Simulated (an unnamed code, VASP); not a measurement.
ScAl in VASP and in the unnamed code

Contents of INCAR:

```
SYSTEM = ScAl
PREC     = Accurate       ! precision mode
ENCUT    = 520            ! plane-wave cutoff, eV
EDIFF    = 1E-6           ! SCF threshold, eV
ISMEAR   = 0              ! smearing method
SIGMA    = 0.15           ! smearing width, eV
LREAL    = .FALSE.        ! projectors in reciprocal space
LASPH    = .TRUE.         ! aspherical terms in the spheres
NELM     = 100            ! most SCF steps
ALGO     = Fast           ! electronic algorithm
ISIF     = 2              ! what is computed and relaxed
LWAVE    = .FALSE.        ! write WAVECAR
LCHARG   = .FALSE.        ! write CHGCAR
GGA      = PS             ! functional
NBANDS   = 22             ! bands
```

The input KPOINTS:

```
Automatic mesh
0
G
  16 16 12
  0 0 0
```

POSCAR

```
ScAl
1.0
    1.6453573193     -5.1781165208      0.0000000000
    1.6453573193      5.1781165208      0.0000000000
    0.0000000000      0.0000000000      4.3368114847
Sc Al
2 2
Direct
    0.8372590791      0.1627409209      0.2500000000
    0.1627409209      0.8372590791      0.7500000000
    0.5696044066      0.4303955934      0.2500000000
    0.4303955934      0.5696044066      0.7500000000
```

Input for the unnamed code:

```yaml
crystal:
  lattice:
    - [1.6453573193, -5.1781165208, 0.0]
    - [1.6453573193, 5.1781165208, 0.0]
    - [0.0, 0.0, 4.3368114847]
  atoms:
    - { symbol: Sc, position: [0.8372590791, 0.1627409209, 0.25] }
    - { symbol: Sc, position: [0.1627409209, 0.8372590791, 0.75] }
    - { symbol: Al, position: [0.5696044066, 0.4303955934, 0.25] }
    - { symbol: Al, position: [0.4303955934, 0.5696044066, 0.75] }
basis:
  ecutwfc: 420
kpoints:
  mp_grid: { grid: [16, 16, 12] }
hamiltonian:
  xc: pbesol
scf:
  occupations: { method: gaussian, width: 0.15 }
output:
  forces: true
  stress: true
  eigenvalues: true
```

Change from the starting cell: strain -0.0600 x Voigt [0, 1, 0, 0, 0, 0], atoms carried along.

Alike in both runs: task single point; functional PBEsol; k mesh 16 × 16 × 12; occupations gaussian, width 0.15 eV; no spin polarisation.

|  | VASP | unnamed code |
| --- | --- | --- |
| version | VASP 6.6.1 | unnamed code |
| potentials or method | VASP PAW PBE potentials, release 64 (Sc_sv, Al) | scalar-relativistic, plane waves, PAW |
| plane-wave cutoff (eV) | 520 | 420 |
| valence electrons in the cell | 28 | 28 |

|  | VASP | unnamed code | unnamed code less VASP |
| --- | --- | --- | --- |
| gap on the k mesh at the Fermi level (eV) | none | none | - |
| pressure (GPa) | 6.4 | 6.3 | -0.10 |
| traceless stress, the component that is largest in VASP (GPa) | 7.48 | 7.45 | -0.030 |
| rms of the force components (eV/Å) | 0.098 | 0.100 | +0.0017 |

VASP's potentials were made for PBE, not for PBEsol. Atom by atom the forces differ by 0.002 eV/Å (rms over components). A gap of «none» marks a metal or a gap that the smearing closes. The functional is the same, so the differences come from potentials, cutoffs and numerics.

Time and hardware:

|  | VASP | unnamed code |
| --- | --- | --- |
| wall time | not given | 64 s |
| run on | 1 core | 1 thread |
| processor | Intel Xeon Platinum 8259CL (Skylake/Cascade Lake) | Intel Xeon at 2.5 GHz (Skylake/Cascade Lake) |
| launch command | `mpirun -np 1 vasp_std > vasp.out` | `dft run input.yaml --threads 1 --pin off --max-ram 2560MiB --backend cpu --events-out ev --progress --plain --runs-dir out` |

Each run was timed once on a host shared with other jobs, which can slow it. A time includes anything else that the run computed. The unnamed code was a development build. These times show the scale of the cost.
